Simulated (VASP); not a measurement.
TiSi (CsCl type):

```
CELL_PARAMETERS angstrom
2.94901 0.00000 0.00000
0.00000 2.94901 0.00000
0.00000 0.00000 2.94901
ATOMIC_POSITIONS crystal
Ti 0.00000 0.00000 0.00000
Si 0.50000 0.50000 0.50000
```

- Program: VASP 6.6.1
- Task: relaxation of cell and atoms
- Functional: PBE
- Potentials or basis: VASP PAW PBE potentials, release 64 (Ti_sv, Si)
- Cutoff: 500 eV
- k mesh: 14 × 14 × 14
- Occupations: fermi-dirac, width 0.05 eV
- Spin: no spin polarisation

At the start: pressure 27.7 GPa; volume 12.82 Å³/atom.

Task: Where does the relaxation end?

Result: Over 4 steps the energy falls by 171.8 meV/atom and the volume is 15.07 Å³/atom (+17.5 %); space group Pm-3m (No. 221, to 0.1 Å) before and after.

The path:
```csv
step,energy change (eV),largest force (eV/Å),pressure (GPa),volume (Å³)
1,0.0000,0.0000,27.69,25.65
2,-0.1237,0.0000,-13.51,34.78
3,-0.3434,0.0000,-0.35,30.24
4,-0.3435,0.0000,0.05,30.14
```

Final structure:
```
CELL_PARAMETERS angstrom
3.11214 0.00000 0.00000
0.00000 3.11214 0.00000
0.00000 0.00000 3.11214
ATOMIC_POSITIONS crystal
Ti 0.00000 0.00000 0.00000
Si 0.50000 0.50000 0.50000
```

Caveat: the volume moved by over 15 % at a fixed basis, so the end points are rough.

Time and hardware: the PBE cell relaxation behind this (2 atoms in its input) took 2.6 min of wall time on one MPI rank of Intel Xeon (Emerald Rapids). The command was `mpirun -np 1 vasp_std > vasp.out`. The host was shared with other jobs, which can slow a run.
